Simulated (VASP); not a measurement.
Wanted: the native input for a VASP 6.6.1 run.

| Property | Result |
| --- | --- |
| Task | single point |
| Functional | RPBE |
| Potentials or basis | VASP PAW PBE potentials, release 64 (Cd, S) |
| Cutoff | 500 eV |
| k mesh | 6 × 6 × 4 |
| Occupations | gaussian, width 0.01 eV |
| Spin | no spin polarisation |
| Dipole correction | no |
| Further INCAR settings | ALGO = Normal; EDIFF = 1e-06; NBANDS = 26 |

The structure of CdS lies in POSCAR:

```
CdS
1.0
    4.1500000000      0.0000000000      0.0000000000
   -2.0750000000      3.5940054257      0.0000000000
    0.0000000000      0.0000000000      6.7370000000
Cd S
2 2
Direct
    0.3333330000      0.6666670000      0.0000000000
    0.6666670000      0.3333330000      0.5000000000
    0.3333330000      0.6666670000      0.3750000000
    0.6666670000      0.3333330000      0.8750000000
```

These files were run (other wordings do the same):

INCAR

```
SYSTEM = CdS
PREC = Accurate ; ENCUT = 500
EDIFF = 1E-6 ; ISMEAR = 0
SIGMA = 0.01 ; LREAL = .FALSE.
LASPH = .TRUE. ; NELM = 120
ALGO = Normal ; ISIF = 2
LWAVE = .FALSE. ; LCHARG = .FALSE.
GGA = RP ; NBANDS = 26
GGA_COMPAT = .FALSE.
```

KPOINTS

```
Automatic mesh
0
G
  6 6 4
  0 0 0
```

Potentials or basis: VASP PAW PBE potentials, release 64 (Cd, S).

Command:

```bash
$ cat potpaw_PBE.64/Cd/POTCAR potpaw_PBE.64/S/POTCAR > POTCAR
$ mpirun -np 1 vasp_std > vasp.out
```

Results of the run:

```yaml
Pressure: 4.6 GPa
Largest_force: 0.071 eV/Å
Band_gap_on_the_k_mesh: 1.38 eV
```

Caveat: the cell stands under pressure; the PAW data sets were made with another functional, which shifts forces and pressure a little.

Run time: 50 s on 1 thread of Intel Xeon 8481C, on a shared host, peak memory 0.21 GiB.
